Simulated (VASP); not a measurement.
A run of VASP 6.6.1 is set up as follows.

File INCAR:

```
PREC = Accurate ; ENCUT = 520
EDIFF = 1E-7 ; ISMEAR = -1
SIGMA = 0.03 ; LREAL = F
LASPH = T ; NELM = 100
ALGO = Normal ; ISIF = 2
LWAVE = F ; LCHARG = F
GGA = PE ; NBANDS = 19
```

File KPOINTS:

```
Automatic mesh
0
Gamma
  18 18 8
```

File POSCAR:

```
Zn
1.0
    2.6469129636      0.0000000000      0.0000000000
   -1.3234564818      2.2922938681      0.0000000000
    0.0000000000      0.0000000000      4.9134996708
Zn
2
Direct
    0.3333333333      0.6666666667      0.2500000000
    0.6666666667      0.3333333333      0.7500000000
```

Potentials or basis: VASP PAW PBE potentials, release 64 (Zn).

Run with:

```bash
$ cat potpaw_PBE.64/Zn/POTCAR > POTCAR
$ mpirun -np 1 vasp_std > vasp.out
```

Task: What does it give for the band gap on the k mesh?

Result: Zero (bands 12 and 13 overlap by 4.66 eV).

Task: Estimate the pressure.

Result: 1.5 GPa.

Stress tensor (GPa, compression positive):
```
1.35 0.00 0.00
0.00 1.35 0.00
0.00 0.00 1.90
```

Cost: the PBE single point behind this (2 atoms in its input) took 70 s on one MPI rank of Intel Xeon Platinum 8259CL (Skylake/Cascade Lake). The host was shared, so the time is rough.
